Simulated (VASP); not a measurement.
# W (P6_3/mmc) in VASP: notebook

The runs below take W through single point, relaxation of cell and atoms, with r2SCAN.

All numbers are computed with VASP 6.6.1; they aren't measurements. Logs are shortened: lines on timing, memory, paths and dates and some standing lists are left out, and cuts for length are marked.

## Step 1: The cell of the first run

It takes space group P6_3/mmc (No. 194, hexagonal). The conventional cell has a = 2.756 Å, b = 2.756 Å, c = 4.960 Å, α = 90.00°, β = 90.00°, γ = 120.00°. W (site symmetry -6m2) has 12 W at 2.76 to 2.95 Å within 3.6 Å.

This isn't the form of W at room conditions, which is bcc.

## Step 2: Single point, r2SCAN

POSCAR

```
W
1.0
    2.7557021180      0.0000000000      0.0000000000
   -1.3778510590      2.3865080394      0.0000000000
    0.0000000000      0.0000000000      4.9596458941
W
2
Direct
    0.0000000000      0.0000000000      0.0000000000
    0.3333333333      0.6666666667      0.5000000000
```

INCAR.step1

```
ALGO     = Normal         # electronic algorithm
EDIFF    = 1E-4           # SCF threshold, eV
ENCUT    = 520            # plane-wave cutoff, eV
GGA      = PE             # functional
ISMEAR   = 0              # smearing method
LASPH    = T              # aspherical terms in the spheres
LCHARG   = F              # write CHGCAR
LREAL    = F              # projectors in reciprocal space
LWAVE    = T              # write WAVECAR
NBANDS   = 21             # bands
NELM     = 80             # most SCF steps
PREC     = Accurate       # precision mode
SIGMA    = 0.1            # smearing width, eV
```

INCAR.step2

```
ALGO     = Normal         # electronic algorithm
EDIFF    = 1E-6           # SCF threshold, eV
ENCUT    = 520            # plane-wave cutoff, eV
ISIF     = 2              # what is computed and relaxed
ISMEAR   = 0              # smearing method
ISTART   = 1            
LASPH    = T              # aspherical terms in the spheres
LCHARG   = T              # write CHGCAR
LELF     = T              # ELF
LMIXTAU  = T            
LREAL    = F              # projectors in reciprocal space
LVHAR    = T            
LWAVE    = F              # write WAVECAR
METAGGA  = R2SCAN         # meta-GGA
NBANDS   = 21             # bands
NELM     = 80             # most SCF steps
PREC     = Accurate       # precision mode
SIGMA    = 0.1            # smearing width, eV
```

KPOINTS

```
k-points
0
Gamma
  18 18 10
```

Potentials or basis: VASP PAW PBE potentials, release 64 (W_sv).

Started as:

```console
$ cat potpaw_PBE.64/W_sv/POTCAR > POTCAR
$ cp INCAR.step1 INCAR
$ mpirun -np 1 vasp_std > vasp.out
$ cp INCAR.step2 INCAR
$ mpirun -np 1 vasp_std > vasp.out
```

OUTCAR:

```text
EDIFF = 1E-6
   ENCUT = 520
   ISIF = 2
   ISMEAR = 0
   ISTART = 1
   LASPH = T
   LREAL = F
   METAGGA = R2SCAN
   NELM = 80
   PREC = Accurate

 ion  position               nearest neighbor table
   1  0.000  0.000  0.000-   2 2.95   2 2.95   2 2.95   2 2.95   2 2.95   2 2.95
   2  0.333  0.667  0.500-   1 2.95   1 2.95   1 2.95   1 2.95   1 2.95   1 2.95

  LATTYP: Found a hexagonal cell.
 ALAT       =     2.7557021180
 C/A-ratio  =     1.7997757674

  Lattice vectors:

 A1 = (   2.7557021180,   0.0000000000,   0.0000000000)
 A2 = (  -1.3778510590,   2.3865080394,   0.0000000000)
 A3 = (   0.0000000000,   0.0000000000,   4.9596458941)

Analysis of symmetry for initial positions (statically):
=====================================================================
 Subroutine PRICEL returns:
 Original cell was already a primitive cell.

 Routine SETGRP: Setting up the symmetry group for a
 hexagonal supercell.

 Subroutine GETGRP returns: Found 24 space group operations
 (whereof 12 operations were pure point group operations)
 out of a pool of 24 trial point group operations.

The static configuration has the point symmetry D_3h.
 The point group associated with its full space group is D_6h.

Analysis of symmetry for dynamics (positions and initial velocities):
=====================================================================
 Subroutine PRICEL returns:
 Original cell was already a primitive cell.

 Routine SETGRP: Setting up the symmetry group for a
 hexagonal supercell.

 Subroutine GETGRP returns: Found 24 space group operations
 (whereof 12 operations were pure point group operations)
 out of a pool of 24 trial point group operations.

The dynamic configuration has the point symmetry D_3h.
 The point group associated with its full space group is D_6h.

 Subroutine INISYM returns: Found 24 space group operations
 (whereof 12 operations are pure point group operations),
 and found     1 'primitive' translations

----------------------------------------------------------------------------------------

                                     Primitive cell

  volume of cell :      32.6171

  direct lattice vectors                    reciprocal lattice vectors
     2.755702118  0.000000000  0.000000000     0.362883925  0.209511132  0.000000000
    -1.377851059  2.386508039  0.000000000     0.000000000  0.419022263  0.000000000
     0.000000000  0.000000000  4.959645894     0.000000000  0.000000000  0.201627298

  length of vectors
     2.755702118  2.755702118  4.959645894     0.419022263  0.419022263  0.201627298

  position of ions in fractional coordinates (direct lattice)
     0.000000000  0.000000000  0.000000000
     0.333333333  0.666666667  0.500000000

  ion indices of the primitive-cell ions
   primitive index   ion index
                 1           1
                 2           2

----------------------------------------------------------------------------------------

 KPOINTS: k-points

Automatic generation of k-mesh.
 Grid dimensions read from file:
 generate k-points for:   18   18   10

 Generating k-lattice:

  Cartesian coordinates                     Fractional coordinates (reciprocal lattice)
     0.020160218  0.011639507  0.000000000     0.055555556  0.000000000  0.000000000
     0.000000000  0.023279015  0.000000000     0.000000000  0.055555556  0.000000000
     0.000000000  0.000000000  0.020162730     0.000000000  0.000000000  0.100000000

  Length of vectors
     0.023279015  0.023279015  0.020162730

  Shift w.r.t. Gamma in fractional coordinates (k-lattice)
     0.000000000  0.000000000  0.000000000

 Subroutine IBZKPT returns following result:
 ===========================================

 Found    222 irreducible k-points:

 Following reciprocal coordinates:
            Coordinates               Weight
  0.000000  0.000000  0.000000      1.000000
  0.055556  0.000000  0.000000      6.000000
  0.111111  0.000000  0.000000      6.000000
  0.166667 -0.000000  0.000000      6.000000
  0.222222 -0.000000  0.000000      6.000000
  0.277778  0.000000  0.000000      6.000000
[... 16 lines left out ...]
  0.333333  0.111111  0.000000     12.000000
  0.388889  0.111111  0.000000     12.000000
 [... further k-points ...]
   k-points           NKPTS =    222   k-points in BZ     NKDIM =    222   number of bands    NBANDS=     21
   number of dos      NEDOS =    301   number of ions     NIONS =      2
   total plane-waves  NPLWV =  16000
   dimension x,y,z NGX =    20 NGY =   20 NGZ =   40
   dimension x,y,z NGXF=    40 NGYF=   40 NGZF=   80
   ions per type =               2
   NGX,Y,Z   is equivalent  to a cutoff of  12.07, 12.07, 13.41 a.u.
   NGXF,Y,Z  is equivalent  to a cutoff of  24.13, 24.13, 26.82 a.u.
 SYSTEM =  unknown system
   PREC   = accura    normal or accurate (medium, high low for compatibility)
   ISTART =      1    job   : 0-new  1-cont  2-samecut
   ICHARG =      0    charge: 1-file 2-atom 10-const
   ISPIN  =      1    spin polarized calculation?
   LNONCOLLINEAR =      F non collinear calculations
   LSORBIT =      F    spin-orbit coupling
   LASPH  =      T    aspherical Exc in radial PAW
   ENCUT  =  520.0 eV  38.22 Ry    6.18 a.u.   5.12  5.12  9.22*2*pi/ulx,y,z
   NELM   =     80;   NELMIN=  2; NELMDL=  0     # of ELM steps
   EDIFF  = 0.1E-05   stopping-criterion for ELM
   LREAL  =      F    real-space projection
   EDIFFG = 0.1E-04   stopping-criterion for IOM
   NSW    =      0    number of steps for IOM
   IBRION =     -1    ionic relax: 0-MD 1-quasi-New 2-CG
   NFREE  =      0    steps in history (QN), initial steepest desc. (CG)
   ISIF   =      2    stress and relaxation
   ISYM   =      2    0-nonsym 1-usesym 2-fastsym
   POTIM  = 0.5000    time-step for ionic-motion
   TEBEG  =    0.0;   TEEND  =   0.0 temperature during run
   PSTRESS=    0.0 pullay stress
   NELECT =      28.0000    total number of electrons
   NUPDOWN=      -1.0000    fix difference up-down
   EMIN   =  10.00;   EMAX   =-10.00  energy-range for DOS
   EFERMI =   0.00;   METHOD = LEGACY
   ISMEAR =     0;   SIGMA  =   0.10  broadening in eV -4-tet -1-fermi 0-gaus
   EFERMI_NEDOS =   21; number of points for ismear=-14 and -15
   IALGO  =     38    algorithm
   IMIX   =      4    mixing-type and parameters
     AMIX     =   0.40;   BMIX     =  1.00
     AMIX_MAG =   1.60;   BMIX_MAG =  1.00
  volume/ion in A,a.u.               =      16.31       110.06
  Fermi-wavevector in a.u.,A,eV,Ry     =   1.555890  2.940206 32.936898  2.420794
  Thomas-Fermi vector in A             =   2.659765
   LORBIT       =      0    0 simple, 1 ext, 2 COOP (PROOUT), +10 PAW based schemes
   METAGGA = R2SCAN    functional components
   LHFCALC =     F    Hartree Fock is set to
   AEXX    =    0.0000 exact exchange contribution
   IVDW    =     0    specifies the selected vdW correction
   LEPSILON=     F    determine dielectric tensor
   LRPA    =     F    only Hartree local field effects (RPA)
 non-spin polarized calculation
 Gauss-broadening in eV      SIGMA  =   0.10
  energy-cutoff  :      520.00
  volume of cell :       32.62
 maximum number of plane-waves:       894
   NGX = 11   NGY = 11   NGZ = 19

 number of electron      28.0000001 magnetization

 Free energy of the ion-electron system (eV)
  ---------------------------------------------------
  ext. energy  EPLUGINS =         0.00000000
  ---------------------------------------------------
  free energy    TOTEN  =      -101.57001531 eV

  energy without entropy =     -101.56050263  energy(sigma->0) =     -101.56525897

 E-fermi :  10.5367     XC(G=0): -14.7534

 val. band max:       10.5259635516   @ k =   0.0556   0.0556   0.5000
 cond. band min:      10.5404976076   @ k =   0.1111   0.0000   0.3000
 fundamental gap:      0.0145340560
 Fermi energy:        10.5366501184

 k-point     1 :       0.0000    0.0000    0.0000
  band No.  band energies     occupation
      1     -65.1770      2.00000
      2     -65.0977      2.00000
      3     -29.2791      2.00000
      4     -28.3091      2.00000
      5     -28.0669      2.00000
      6     -28.0669      2.00000
[... 13 lines left out ...]
     20      15.1600      0.00000
     21      19.7698      0.00000

 k-point     2 :       0.0556    0.0000    0.0000
  band No.  band energies     occupation
      1     -65.1728      2.00000
      2     -65.0945      2.00000
      3     -29.2670      2.00000
      4     -28.3100      2.00000
      5     -28.1079      2.00000
      6     -28.0779      2.00000
[... 13 lines left out ...]
     20      15.4930      0.00000
     21      19.7494      0.00000

 k-point     3 :       0.1111    0.0000    0.0000
  band No.  band energies     occupation
      1     -65.1605      2.00000
      2     -65.0855      2.00000
      3     -29.2315      2.00000
      4     -28.3133      2.00000
      5     -28.2253      2.00000
      6     -28.1334      2.00000
[... 13 lines left out ...]
     20      16.2835      0.00000
     21      19.6662      0.00000

 k-point     4 :       0.1667   -0.0000    0.0000
  band No.  band energies     occupation
      1     -65.1416      2.00000
      2     -65.0717      2.00000
      3     -29.1754      2.00000
      4     -28.4034      2.00000
      5     -28.3199      2.00000
      6     -28.3109      2.00000
[... 13 lines left out ...]
     20      17.2768      0.00000
     21      19.4888      0.00000

 k-point     5 :       0.2222   -0.0000    0.0000
  band No.  band energies     occupation
      1     -65.1181      2.00000
      2     -65.0550      2.00000
      3     -29.1026      2.00000
      4     -28.6188      2.00000
      5     -28.5218      2.00000
      6     -28.3315      2.00000
[... 13 lines left out ...]
     20      18.3337      0.00000
     21      19.2265      0.00000

 k-point     6 :       0.2778    0.0000    0.0000
  band No.  band energies     occupation
      1     -65.0925      2.00000
      2     -65.0377      2.00000
      3     -29.0189      2.00000
      4     -28.8443      2.00000
      5     -28.7391      2.00000
      6     -28.3498      2.00000
[... 13 lines left out ...]
     20      18.9494      0.00000
     21      19.3609      0.00000

 k-point     7 :       0.3333    0.0000    0.0000
  band No.  band energies     occupation
      1     -65.0677      2.00000
      2     -65.0220      2.00000
      3     -29.0523      2.00000
      4     -28.9373      2.00000
      5     -28.9313      2.00000
      6     -28.3756      2.00000
[... 13 lines left out ...]
     20      18.7954      0.00000
     21      20.2770      0.00000
[... 291 lines left out ...]
      1     -65.1088      2.00000
      2     -65.0486      2.00000
      3     -29.0729      2.00000
      4     -28.6503      2.00000
      5     -28.6055      2.00000
      6     -28.3372      2.00000
[... 13 lines left out ...]
     20      18.9583      0.00000
     21      19.1731      0.00000

 k-point    21 :       0.2222    0.1111    0.0000
  band No.  band energies     occupation
      1     -65.0845      2.00000
      2     -65.0325      2.00000
      3     -28.9919      2.00000
      4     -28.8506      2.00000
      5     -28.7833      2.00000
      6     -28.3567      2.00000
[... 13 lines left out ...]
     20      19.0233      0.00000
     21      20.0192      0.00000

 k-point    22 :       0.2778    0.1111    0.0000
  band No.  band energies     occupation
      1     -65.0610      2.00000
      2     -65.0180      2.00000
      3     -29.0373      2.00000
      4     -28.9445      2.00000
      5     -28.9067      2.00000
      6     -28.3914      2.00000
[... 13 lines left out ...]
     20      19.1449      0.00000
     21      21.0061      0.00000

 k-point    23 :       0.3333    0.1111    0.0000
  band No.  band energies     occupation
      1     -65.0408      2.00000
      2     -65.0071      2.00000
      3     -29.1869      2.00000
      4     -29.0737      2.00000
      5     -28.8259      2.00000
      6     -28.4499      2.00000
[... 13 lines left out ...]
     20      19.7192      0.00000
     21      21.8266      0.00000

 k-point    24 :       0.3889    0.1111    0.0000
  band No.  band energies     occupation
      1     -65.0268      2.00000
      2     -65.0008      2.00000
      3     -29.2832      2.00000
      4     -29.1572      2.00000
      5     -28.7621      2.00000
      6     -28.4877      2.00000
[... 13 lines left out ...]
     20      20.0014      0.00000
     21      21.2052      0.00000

 [... further k-points ...]

------------------------ aborting loop because EDIFF is reached ----------------------------------------

  FORCE on cell =-STRESS in cart. coord.  units (eV):
  Direction    XX          YY          ZZ          XY          YZ          ZX
  --------------------------------------------------------------------------------------
  -------------------------------------------------------------------------------------
  Total        0.2367176      0.2367176      0.2213580      0.0000000     -0.0000000      0.0000000
  in kB       11.6277399     11.6277399     10.8732636      0.0000000     -0.0000000      0.0000000
  external PRESSURE =      11.3762478 kB  Pullay stress =       0.0000000 kB

 VOLUME and BASIS-vectors are now :
 -----------------------------------------------------------------------------
  energy-cutoff  :      520.00
  volume of cell :       32.62
      direct lattice vectors                 reciprocal lattice vectors
     2.755702118  0.000000000  0.000000000     0.362883925  0.209511132  0.000000000
    -1.377851059  2.386508039  0.000000000     0.000000000  0.419022263  0.000000000
     0.000000000  0.000000000  4.959645894     0.000000000  0.000000000  0.201627298

 POSITION                                       TOTAL-FORCE (eV/Angst)
 -----------------------------------------------------------------------------------
      0.00000      0.00000      0.00000         0.000000      0.000000      0.000000
     -0.00000      1.59101      2.47982         0.000000      0.000000      0.000000
 -----------------------------------------------------------------------------------
    total drift:                                0.000000     -0.000000     -0.000000

  FREE ENERGIE OF THE ION-ELECTRON SYSTEM (eV)
  ---------------------------------------------------
  free  energy   TOTEN  =      -101.5700153080 eV

  energy  without entropy=     -101.5605026301  energy(sigma->0) =     -101.56525897
```

Run time: 6.8 min. Hardware: 1 thread of Intel Xeon 8481C, shared host; peak memory 0.24 GiB.

What came out:

```yaml
Free_energy: -101.5700 eV
Pressure: 1.1 GPa
Band_gap_on_the_k_mesh: zero (bands 14 and 15 overlap by 1.79 eV)
```

Levels at points of the mesh, in eV from the Fermi level:
| k point | band 10 | band 11 | band 12 | band 13 | band 14 | band 15 | band 16 | band 17 | band 18 | band 19 |
| --- | --- | --- | --- | --- | --- | --- | --- | --- | --- | --- |
| (0.00, 0.00, 0.00) | -6.31 | -1.97 | -0.62 | -0.43 | -0.43 | 0.15 | 0.15 | 2.33 | 2.33 | 4.62 |
| (0.50, 0.00, 0.00) | -5.32 | -4.69 | -1.39 | -1.04 | -0.51 | 0.03 | 4.95 | 6.03 | 6.33 | 6.79 |
| (0.00, 0.00, 0.50) | -7.60 | -2.43 | -2.43 | -0.36 | -0.36 | -0.36 | -0.36 | 3.82 | 3.82 | 3.82 |
| (0.50, 0.00, 0.50) | -5.70 | -3.70 | -3.70 | 1.21 | 1.21 | 1.92 | 1.92 | 5.17 | 5.17 | 6.20 |

Caveat: the PAW data sets were made with another functional, which shifts forces and pressure a little; spin-orbit coupling is left out, which moves the levels of the heavy elements.

(Continued in part 2 of 3.)
